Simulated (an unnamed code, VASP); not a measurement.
# Two plane-wave programs on BN

POSCAR

```
BN
1.0
    2.4877162557     -0.0426466871      0.0097995710
   -1.2807912423      2.3319648813     -0.0583242774
    0.0162186160     -0.1020978264      4.2832662811
B N
2 2
Direct
    0.6701676277      0.3160039758      0.9876030511
    0.3080917410      0.6844141027      0.4959413843
    0.6884388768      0.3488275418      0.6355283638
    0.3333017546      0.6507543798      0.1309272007
```

The input INCAR.step1:

```
ALGO     = Normal         # electronic algorithm
EDIFF    = 1E-5           # SCF threshold, eV
ENCUT    = 660            # plane-wave cutoff, eV
GGA      = PE             # functional
GGA_COMPAT= F            
ISMEAR   = 0              # smearing method
LASPH    = T              # aspherical terms in the spheres
LCHARG   = F              # write CHGCAR
LREAL    = F              # projectors in reciprocal space
LWAVE    = T              # write WAVECAR
NBANDS   = 16             # bands
NELM     = 120            # most SCF steps
PREC     = Accurate       # precision mode
SIGMA    = 0.05           # smearing width, eV
```

File INCAR.step2:

```
ALGO     = Normal         # electronic algorithm
EDIFF    = 1E-6           # SCF threshold, eV
ENCUT    = 660            # plane-wave cutoff, eV
GGA_COMPAT= F            
ISIF     = 2              # what is computed and relaxed
ISMEAR   = 0              # smearing method
ISTART   = 1            
LASPH    = T              # aspherical terms in the spheres
LCHARG   = F              # write CHGCAR
LMIXTAU  = T            
LREAL    = F              # projectors in reciprocal space
LWAVE    = F              # write WAVECAR
METAGGA  = R2SCAN         # meta-GGA
NBANDS   = 16             # bands
NELM     = 120            # most SCF steps
PREC     = Accurate       # precision mode
SIGMA    = 0.05           # smearing width, eV
```

Contents of KPOINTS:

```
k-points
0
Gamma
  12 12 6
```

Input for the unnamed code:

```yaml
crystal:
  lattice:
    - [2.4877162557, -0.0426466871, 0.009799571]
    - [-1.2807912423, 2.3319648813, -0.0583242774]
    - [0.016218616, -0.1020978264, 4.2832662811]
  atoms:
    - { symbol: B, position: [0.6701676277, 0.3160039758, 0.9876030511] }
    - { symbol: B, position: [0.308091741, 0.6844141027, 0.4959413843] }
    - { symbol: "N", position: [0.6884388768, 0.3488275418, 0.6355283638] }
    - { symbol: "N", position: [0.3333017546, 0.6507543798, 0.1309272007] }
basis:
  ecutwfc: 500
kpoints:
  mp_grid: { grid: [12, 12, 6] }
hamiltonian:
  xc: r2scan
scf:
  occupations: { method: gaussian, width: 0.05 }
output:
  forces: true
  stress: true
  eigenvalues: true
  write_density: true
  write_potential: true
  elf: true
  volumetric_format: npy
```

Change from the starting cell: all atoms moved at random (sigma 0.06 Å a component), cell strained at random (sigma 0.03).

Alike in both runs: task single point; functional r2SCAN; k mesh 12 × 12 × 6; occupations gaussian, width 0.05 eV; no spin polarisation.

|  | VASP | unnamed code |
| --- | --- | --- |
| version | VASP 6.6.1 | unnamed code |
| potentials or method | VASP PAW PBE potentials, release 64 (B, N) | scalar-relativistic, plane waves, PAW |
| plane-wave cutoff (eV) | 660 | 500 |
| valence electrons in the cell | 16 | 16 |

|  | VASP | unnamed code | unnamed code less VASP |
| --- | --- | --- | --- |
| gap on the k mesh at the Fermi level (eV) | 4.13 | 4.15 | +0.023 |
| least direct gap on the mesh (eV) | 7.11 | 7.12 | +0.010 |
| pressure (GPa) | -9.5 | -10.5 | -0.98 |
| traceless stress, the component that is largest in VASP (GPa) | 33.07 | 33.16 | +0.083 |
| rms of the force components (eV/Å) | 1.320 | 1.317 | -0.0031 |

VASP's potentials were made for PBE, not for r2SCAN. Atom by atom the forces differ by 0.011 eV/Å (rms over components). With one functional, cell and mesh, what is left measures potentials, basis and numerics.

How long it took:

- unnamed code: 7.9 s of wall time on 2 threads of an Intel Xeon 6975P-C (Granite Rapids), started by `dft run input.yaml --threads 2 --pin off --max-ram 5120MiB --backend cpu --events-out ev --progress --plain --runs-dir out`.

Each run was timed once on a host shared with other jobs, which can slow it. A run may also have computed things that aren't shown. The unnamed code was a development build. These times show the scale of the cost.
